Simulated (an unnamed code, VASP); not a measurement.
# CsW in VASP and in the unnamed code

```xyz
2
Lattice="0.0000 3.1544 3.1544 3.1544 0.0000 3.1544 3.1544 3.1544 0.0000" Properties=species:S:1:pos:R:3 pbc="T T T"
Cs    0.0000    0.0000    0.0000
W     4.7317    4.7317    4.7317
```

Alike in both runs: functional PBE; k mesh 12 × 12 × 12; occupations gaussian, width 0.1 eV; no spin polarisation.

The unnamed code relaxed the structure, and its values are those at the end. VASP's run is a single point on that final structure, the one shown.

|  | VASP | unnamed code |
| --- | --- | --- |
| version | VASP 6.6.1 | unnamed code |
| potentials or method | VASP PAW PBE potentials, release 64 (Cs_sv, W_sv) | scalar-relativistic, plane waves, PAW |
| plane-wave cutoff (eV) | 500 | 420 |
| valence electrons in the cell | 23 | 23 |

```csv
,VASP,unnamed code,unnamed code less VASP
gap on the k mesh at the Fermi level (eV),none,none,-
pressure (GPa),1.7,0.0,-1.76
```

A gap of «none» marks a metal or a gap that the smearing closes.

Neither program's run includes spin-orbit coupling.

Time and hardware:

- unnamed code: 209 s of wall time on 1 thread of an Arm Neoverse V2, started by `dft run input.yaml --threads 1 --pin off --max-ram 2048MiB --backend cpu --events-out ev --progress --plain --runs-dir out`.

Each time is that of a single run on a shared host, so it is rough. The unnamed code's time covers its whole relaxation, of 12 steps. The unnamed code was a development build.
